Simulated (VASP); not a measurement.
# K6SiSe (Fm-3m) in VASP: single point with PBE

Aim: the single point of K6SiSe with PBE.

Everything below comes from runs of VASP 6.6.1. Logs are shortened: lines on timing, memory, paths and dates and some standing lists are left out, and cuts for length are marked.

**1. The cell of the first run**

It takes space group Fm-3m (No. 225, cubic). The conventional cell has a = 13.066 Å, b = 13.066 Å, c = 13.066 Å, α = 90.00°, β = 90.00°, γ = 90.00°. Within 4.3 Å of K (site symmetry 4mm) lie 1 Se at 3.24 Å and 1 Si at 3.30 Å. Si (site symmetry m-3m) has 6 K at 3.30 Å within 4.3 Å. Se (site symmetry m-3m) has 6 K at 3.24 Å within 4.3 Å.

The cell was built from a structure type or drawn by symmetry, and may not be a known phase.

**2. Single point, PBE**

File INCAR:

```
SYSTEM = K6SiSe
PREC = Accurate ; ENCUT = 520
EDIFF = 1E-6 ; ISMEAR = 0
SIGMA = 0.1 ; LREAL = .False.
LASPH = .True. ; NELM = 100
ALGO = Fast ; ISIF = 2
LWAVE = .False. ; LCHARG = .False.
GGA = PE ; NBANDS = 42
```

File KPOINTS:

```
Automatic mesh
0
Gamma
  6 6 6
  0 0 0
```

File POSCAR:

```
K6SiSe
1.0
    0.0000000000      6.5327601191      6.5327601191
    6.5327601191      0.0000000000      6.5327601191
    6.5327601191      6.5327601191      0.0000000000
K Si Se
6 1 1
Direct
    0.2522736837      0.2522736837      0.7477263163
    0.7477263163      0.2522736837      0.2522736837
    0.2522736837      0.7477263163      0.2522736837
    0.7477263163      0.2522736837      0.7477263163
    0.2522736837      0.7477263163      0.7477263163
    0.7477263163      0.7477263163      0.2522736837
    0.0000000000      0.0000000000      0.0000000000
    0.5000000000      0.5000000000      0.5000000000
```

Potentials or basis: VASP PAW PBE potentials, release 64 (K_sv, Si, Se).

Command:

```console
cat potpaw_PBE.64/K_sv/POTCAR potpaw_PBE.64/Si/POTCAR potpaw_PBE.64/Se/POTCAR > POTCAR
mpirun -np 1 vasp_std > vasp.out
```

OUTCAR:

```text
SYSTEM = K6SiSe
   PREC = Accurate
   ENCUT = 520
   EDIFF = 1E-6
   ISMEAR = 0
   LREAL = .False.
   LASPH = .True.
   NELM = 100
   ISIF = 2
   GGA = PE

 ion  position               nearest neighbor table
   1  0.252  0.252  0.748-   8 3.24   7 3.30
   2  0.748  0.252  0.252-   8 3.24   7 3.30
   3  0.252  0.748  0.252-   8 3.24   7 3.30
   4  0.748  0.252  0.748-   8 3.24   7 3.30
   5  0.252  0.748  0.748-   8 3.24   7 3.30
   6  0.748  0.748  0.252-   8 3.24   7 3.30
   7  0.000  0.000  0.000-   1 3.30   2 3.30   3 3.30   4 3.30   5 3.30   6 3.30
   8  0.500  0.500  0.500-   1 3.24   2 3.24   3 3.24   4 3.24   5 3.24   6 3.24

  LATTYP: Found a face centered cubic cell.
 ALAT       =    13.0655202382

  Lattice vectors:

 A1 = (   0.0000000000,   6.5327601191,   6.5327601191)
 A2 = (   6.5327601191,   0.0000000000,   6.5327601191)
 A3 = (   6.5327601191,   6.5327601191,   0.0000000000)

Analysis of symmetry for initial positions (statically):
=====================================================================
 Subroutine PRICEL returns:
 Original cell was already a primitive cell.

 Routine SETGRP: Setting up the symmetry group for a
 face centered cubic supercell.

 Subroutine GETGRP returns: Found 48 space group operations
 (whereof 48 operations were pure point group operations)
 out of a pool of 48 trial point group operations.

The static configuration has the point symmetry O_h .

Analysis of symmetry for dynamics (positions and initial velocities):
=====================================================================
 Subroutine PRICEL returns:
 Original cell was already a primitive cell.

 Routine SETGRP: Setting up the symmetry group for a
 face centered cubic supercell.

 Subroutine GETGRP returns: Found 48 space group operations
 (whereof 48 operations were pure point group operations)
 out of a pool of 48 trial point group operations.

The dynamic configuration has the point symmetry O_h .

 Subroutine INISYM returns: Found 48 space group operations
 (whereof 48 operations are pure point group operations),
 and found     1 'primitive' translations

----------------------------------------------------------------------------------------

                                     Primitive cell

  volume of cell :     557.5966

  direct lattice vectors                    reciprocal lattice vectors
     0.000000000  6.532760119  6.532760119    -0.076537327  0.076537327  0.076537327
     6.532760119  0.000000000  6.532760119     0.076537327 -0.076537327  0.076537327
     6.532760119  6.532760119  0.000000000     0.076537327  0.076537327 -0.076537327

  length of vectors
     9.238717960  9.238717960  9.238717960     0.132566540  0.132566540  0.132566540

  position of ions in fractional coordinates (direct lattice)
     0.252273684  0.252273684  0.747726316
     0.747726316  0.252273684  0.252273684
     0.252273684  0.747726316  0.252273684
     0.747726316  0.252273684  0.747726316
     0.252273684  0.747726316  0.747726316
     0.747726316  0.747726316  0.252273684
     0.000000000  0.000000000  0.000000000
     0.500000000  0.500000000  0.500000000

  ion indices of the primitive-cell ions
   primitive index   ion index
                 1           1
                 2           2
                 3           3
                 4           4
                 5           5
                 6           6
                 7           7
                 8           8

----------------------------------------------------------------------------------------

 KPOINTS: Automatic mesh

Automatic generation of k-mesh.
 Grid dimensions read from file:
 generate k-points for:    6    6    6

 Generating k-lattice:

  Cartesian coordinates                     Fractional coordinates (reciprocal lattice)
    -0.012756221  0.012756221  0.012756221     0.166666667  0.000000000  0.000000000
     0.012756221 -0.012756221  0.012756221     0.000000000  0.166666667  0.000000000
     0.012756221  0.012756221 -0.012756221     0.000000000  0.000000000  0.166666667

  Length of vectors
     0.022094423  0.022094423  0.022094423

  Shift w.r.t. Gamma in fractional coordinates (k-lattice)
     0.000000000  0.000000000  0.000000000

 Subroutine IBZKPT returns following result:
 ===========================================

 Found     16 irreducible k-points:

 Following reciprocal coordinates:
            Coordinates               Weight
  0.000000  0.000000  0.000000      1.000000
  0.166667  0.000000  0.000000      8.000000
  0.333333  0.000000  0.000000      8.000000
  0.500000  0.000000  0.000000      4.000000
  0.166667  0.166667  0.000000      6.000000
  0.333333  0.166667  0.000000     24.000000
[... 8 lines left out ...]
 -0.333333  0.333333  0.166667     24.000000
 -0.333333  0.500000  0.166667     12.000000
   k-points           NKPTS =     16   k-points in BZ     NKDIM =     16   number of bands    NBANDS=     42
   number of dos      NEDOS =    301   number of ions     NIONS =      8
   total plane-waves  NPLWV = 343000
   dimension x,y,z NGX =    70 NGY =   70 NGZ =   70
   dimension x,y,z NGXF=   140 NGYF=  140 NGZF=  140
   ions per type =               6   1   1
   NGX,Y,Z   is equivalent  to a cutoff of  12.60, 12.60, 12.60 a.u.
   NGXF,Y,Z  is equivalent  to a cutoff of  25.19, 25.19, 25.19 a.u.
 SYSTEM =  K6SiSe
   PREC   = accura    normal or accurate (medium, high low for compatibility)
   ISTART =      0    job   : 0-new  1-cont  2-samecut
   ICHARG =      2    charge: 1-file 2-atom 10-const
   ISPIN  =      1    spin polarized calculation?
   LNONCOLLINEAR =      F non collinear calculations
   LSORBIT =      F    spin-orbit coupling
   LASPH  =      T    aspherical Exc in radial PAW
   ENCUT  =  520.0 eV  38.22 Ry    6.18 a.u.  17.18 17.18 17.18*2*pi/ulx,y,z
   NELM   =    100;   NELMIN=  2; NELMDL= -5     # of ELM steps
   EDIFF  = 0.1E-05   stopping-criterion for ELM
   LREAL  =      F    real-space projection
   EDIFFG = 0.1E-04   stopping-criterion for IOM
   NSW    =      0    number of steps for IOM
   IBRION =     -1    ionic relax: 0-MD 1-quasi-New 2-CG
   NFREE  =      0    steps in history (QN), initial steepest desc. (CG)
   ISIF   =      2    stress and relaxation
   ISYM   =      2    0-nonsym 1-usesym 2-fastsym
   POTIM  = 0.5000    time-step for ionic-motion
   TEBEG  =    0.0;   TEEND  =   0.0 temperature during run
   PSTRESS=    0.0 pullay stress
   NELECT =      64.0000    total number of electrons
   NUPDOWN=      -1.0000    fix difference up-down
   EMIN   =  10.00;   EMAX   =-10.00  energy-range for DOS
   EFERMI =   0.00;   METHOD = LEGACY
   ISMEAR =     0;   SIGMA  =   0.10  broadening in eV -4-tet -1-fermi 0-gaus
   EFERMI_NEDOS =   21; number of points for ismear=-14 and -15
   IALGO  =     68    algorithm
   IMIX   =      4    mixing-type and parameters
     AMIX     =   0.40;   BMIX     =  1.00
     AMIX_MAG =   1.60;   BMIX_MAG =  1.00
  volume/ion in A,a.u.               =      69.70       470.36
  Fermi-wavevector in a.u.,A,eV,Ry     =   0.795600  1.503466  8.612207  0.632979
  Thomas-Fermi vector in A             =   1.901960
   LORBIT       =      0    0 simple, 1 ext, 2 COOP (PROOUT), +10 PAW based schemes
   GGA     = PE    functional components
   LHFCALC =     F    Hartree Fock is set to
   AEXX    =    0.0000 exact exchange contribution
   IVDW    =     0    specifies the selected vdW correction
   LEPSILON=     F    determine dielectric tensor
   LRPA    =     F    only Hartree local field effects (RPA)
 non-spin polarized calculation
 RMM-DIIS sequential band-by-band and
 Gauss-broadening in eV      SIGMA  =   0.10
  energy-cutoff  :      520.00
  volume of cell :      557.60
 maximum number of plane-waves:     15065
 NGX is ok and might be reduce to    70
   NGX = 35   NGY = 35   NGZ = 35

 number of electron      63.9999998 magnetization

 Free energy of the ion-electron system (eV)
  ---------------------------------------------------
  ext. energy  EPLUGINS =         0.00000000
  ---------------------------------------------------
  free energy    TOTEN  =       -16.84617888 eV

  energy without entropy =      -16.83561426  energy(sigma->0) =      -16.84089657

 E-fermi :  -0.3957     XC(G=0):  -5.2633

 val. band max:       -0.4650255276   @ k =   0.0000   0.0000   0.0000
 cond. band min:      -0.3571508352   @ k =   0.1667   0.0000   0.0000
 fundamental gap:      0.1078746924
 Fermi energy:        -0.3956686091

 k-point     1 :       0.0000    0.0000    0.0000
  band No.  band energies     occupation
      1     -31.7478      2.00000
      2     -31.7442      2.00000
      3     -31.7442      2.00000
      4     -31.7442      2.00000
      5     -31.7424      2.00000
      6     -31.7424      2.00000
[... 34 lines left out ...]
     41       2.7575      0.00000
     42       2.7657      0.00000

 k-point     2 :       0.1667    0.0000    0.0000
  band No.  band energies     occupation
      1     -31.7476      2.00000
      2     -31.7444      2.00000
      3     -31.7441      2.00000
      4     -31.7441      2.00000
      5     -31.7426      2.00000
      6     -31.7426      2.00000
[... 34 lines left out ...]
     41       2.6351      0.00000
     42       2.7126      0.00000

 k-point     3 :       0.3333    0.0000    0.0000
  band No.  band energies     occupation
      1     -31.7470      2.00000
      2     -31.7451      2.00000
      3     -31.7438      2.00000
      4     -31.7438      2.00000
      5     -31.7429      2.00000
      6     -31.7429      2.00000
[... 34 lines left out ...]
     41       2.7399      0.00000
     42       2.7711      0.00000

 k-point     4 :       0.5000    0.0000    0.0000
  band No.  band energies     occupation
      1     -31.7463      2.00000
      2     -31.7457      2.00000
      3     -31.7435      2.00000
      4     -31.7435      2.00000
      5     -31.7432      2.00000
      6     -31.7432      2.00000
[... 484 lines left out ...]
     41       2.4067      0.00000
     42       2.8547      0.00000

 k-point    15 :      -0.3333    0.3333    0.1667
  band No.  band energies     occupation
      1     -31.7460      2.00000
      2     -31.7453      2.00000
      3     -31.7440      2.00000
      4     -31.7440      2.00000
      5     -31.7430      2.00000
      6     -31.7429      2.00000
[... 34 lines left out ...]
     41       2.7097      0.00000
     42       2.9234      0.00000

 k-point    16 :      -0.3333    0.5000    0.1667
  band No.  band energies     occupation
      1     -31.7459      2.00000
      2     -31.7450      2.00000
      3     -31.7442      2.00000
      4     -31.7442      2.00000
      5     -31.7433      2.00000
      6     -31.7427      2.00000
[... 34 lines left out ...]
     41       2.5352      0.00000
     42       2.9236      0.00000

------------------------ aborting loop because EDIFF is reached ----------------------------------------

  FORCE on cell =-STRESS in cart. coord.  units (eV):
  Direction    XX          YY          ZZ          XY          YZ          ZX
  --------------------------------------------------------------------------------------
  -------------------------------------------------------------------------------------
  Total        0.0122032      0.0122032      0.0122032      0.0000000      0.0000000      0.0000000
  in kB        0.0350642      0.0350642      0.0350642      0.0000000      0.0000000      0.0000000
  external PRESSURE =       0.0350642 kB  Pullay stress =       0.0000000 kB

 VOLUME and BASIS-vectors are now :
 -----------------------------------------------------------------------------
  energy-cutoff  :      520.00
  volume of cell :      557.60
      direct lattice vectors                 reciprocal lattice vectors
     0.000000000  6.532760119  6.532760119    -0.076537327  0.076537327  0.076537327
     6.532760119  0.000000000  6.532760119     0.076537327 -0.076537327  0.076537327
     6.532760119  6.532760119  0.000000000     0.076537327  0.076537327 -0.076537327

 POSITION                                       TOTAL-FORCE (eV/Angst)
 -----------------------------------------------------------------------------------
      6.53276      6.53276      3.29609         0.000000      0.000000     -0.003926
      3.29609      6.53276      6.53276        -0.003926      0.000000      0.000000
      6.53276      3.29609      6.53276         0.000000     -0.003926      0.000000
      6.53276      9.76943      6.53276         0.000000      0.003926      0.000000
      9.76943      6.53276      6.53276         0.003926      0.000000      0.000000
      6.53276      6.53276      9.76943         0.000000      0.000000      0.003926
      0.00000      0.00000      0.00000         0.000000      0.000000      0.000000
      6.53276      6.53276      6.53276         0.000000      0.000000      0.000000
 -----------------------------------------------------------------------------------
    total drift:                               -0.000000     -0.000000      0.000000

  FREE ENERGIE OF THE ION-ELECTRON SYSTEM (eV)
  ---------------------------------------------------
  free  energy   TOTEN  =       -16.8461788820 eV

  energy  without entropy=      -16.8356142575  energy(sigma->0) =      -16.84089657
```

Wall time 12 min (1 thread of Intel Xeon Platinum 8488C (Sapphire Rapids), shared host); peak memory 0.87 GiB.

Results:

| Item | Value |
| --- | --- |
| Free energy | -16.8462 eV |
| Pressure | 0.0 GPa |
| Largest force | 0.004 eV/Å |
| Band gap on the k mesh | zero (filled and empty bands touch) |

Forces on the atoms (eV/Å):
```
K    0.000  0.000 -0.004
K   -0.004  0.000  0.000
K    0.000 -0.004  0.000
K    0.000  0.004  0.000
K    0.004  0.000  0.000
K    0.000  0.000  0.004
Si   0.000  0.000  0.000
Se   0.000  0.000  0.000
```

Levels at points of the mesh, in eV from the Fermi level:
```csv
k point,band 29,band 30,band 31,band 32,band 33,band 34,band 35,band 36
"(0.00, 0.00, 0.00)",-1.99,-0.53,-0.07,-0.07,-0.07,1.51,1.59,1.59
"(0.50, 0.00, 0.00)",-1.96,-0.61,-0.21,-0.21,0.36,0.92,1.76,1.76
"(0.50, 0.50, 0.00)",-2.00,-0.37,-0.16,-0.16,0.55,0.84,1.03,1.74
```
